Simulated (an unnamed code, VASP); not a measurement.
One calculation of HfN, two programs

```
CELL_PARAMETERS angstrom
0.00000 2.15585 2.15585
2.15585 0.00000 2.15585
2.15585 2.15585 0.00000
ATOMIC_POSITIONS crystal
Hf 0.00000 0.00000 0.00000
N 0.50000 0.50000 0.50000
```

Alike in both runs: task single point; functional PBE; k mesh 8 × 8 × 8; occupations gaussian, width 0.1 eV; no spin polarisation.

|  | VASP | unnamed code |
| --- | --- | --- |
| version | VASP 6.6.1 | unnamed code |
| potentials or method | VASP PAW PBE potentials, release 64 (Hf_pv, N), cutoff 600 eV | scalar-relativistic, plane waves, PAW |
| valence electrons in the cell | 15 | 31 |

```tsv
	VASP	unnamed code	unnamed code less VASP
gap on the k mesh at the Fermi level (eV)	none	none	-
pressure (GPa)	56.9	59.6	+2.63
```

A gap of «none» marks a metal or a gap that the smearing closes. Both programs put the cell under a high pressure, so it lies far from rest at this level. With one functional, cell and mesh, what is left measures potentials, basis and numerics. VASP's potentials hold 15 valence electrons a cell and the unnamed code's 31, so a difference there can come from the potentials and not from the codes.

Neither program's run includes spin-orbit coupling.

Time and hardware:

|  | VASP | unnamed code |
| --- | --- | --- |
| wall time | not given | 2.6 s |
| run on | 1 core | 1 thread |
| processor | AMD EPYC 7R43 (Zen 3) | not recorded |
| launch command | `mpirun -np 1 vasp_std > vasp.out` | `dft run input.yaml --threads 1 --pin off --max-ram 1331MiB --backend cpu --events-out ev --progress --plain --runs-dir out` |

Each time is that of a single run on a host shared with other jobs, which can slow it. A run may also have computed things that aren't shown. The unnamed code was a development build.
